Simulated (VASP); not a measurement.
A run of VASP 6.6.1:

The input INCAR:

```
SYSTEM = CsI
  ALGO = Normal
  EDIFF = 1E-7
  ENCUT = 520
  GGA = PS
  ISIF = 2
  ISMEAR = -1
  LASPH = .TRUE.
  LCHARG = .FALSE.
  LREAL = Auto
  LWAVE = .FALSE.
  NBANDS = 78
  NELM = 100
  PREC = Accurate
  SIGMA = 0.1551
```

KPOINTS

```
k-points
0
G
  1 1 1
  0 0 0
```

The input POSCAR:

```
CsI
1.0
   -7.9633418343     -7.9633418343      0.0000000000
    0.0000000000     -7.9633418343      7.9633418343
   -7.9633418343      0.0000000000      7.9633418343
Cs I
8 8
Direct
    0.5044423037     -0.0124002588      0.0021804288
   -0.0052629287      0.0152049859     -0.0029606289
    0.4963651671      0.4998983571      0.0179623709
    0.0003684383      0.4938341317      0.0025810772
    0.4978279324     -0.0091059760      0.5012479789
    0.0184642959      0.0013562773      0.4972192055
    0.4873091073      0.4986011002      0.5071858127
    0.0028826466      0.4973398835      0.4993852559
    0.7470353055      0.2506783636      0.2672300831
    0.2597917486      0.2430430013      0.2517887015
    0.7597648859      0.7407831565      0.2508344539
    0.2601849253      0.7500653148      0.2381592476
    0.7379195346      0.2542449567      0.7449550231
    0.2533819396      0.2584516705      0.7366812981
    0.7371794558      0.7613097775      0.7407739267
    0.2422320980      0.7574173162      0.7436030153
```

Potentials or basis: VASP PAW PBE potentials, release 64 (Cs_sv, I).

Run with:

```bash
$ cat potpaw_PBE.64/Cs_sv/POTCAR potpaw_PBE.64/I/POTCAR > POTCAR
$ mpirun -np 1 vasp_gam > vasp.out
```

Hardware: 1 thread of Intel(R) Xeon(R) Platinum 8175M CPU @ 2.50GHz (Skylake/Cascade Lake), on a shared host.

How long does it take, and how much memory?

It took 4 min on 1 thread of Intel(R) Xeon(R) Platinum 8175M CPU @ 2.50GHz (Skylake/Cascade Lake), with other jobs on the host, peak memory 0.98 GiB. Counts: scf iterations 17, k points 1.
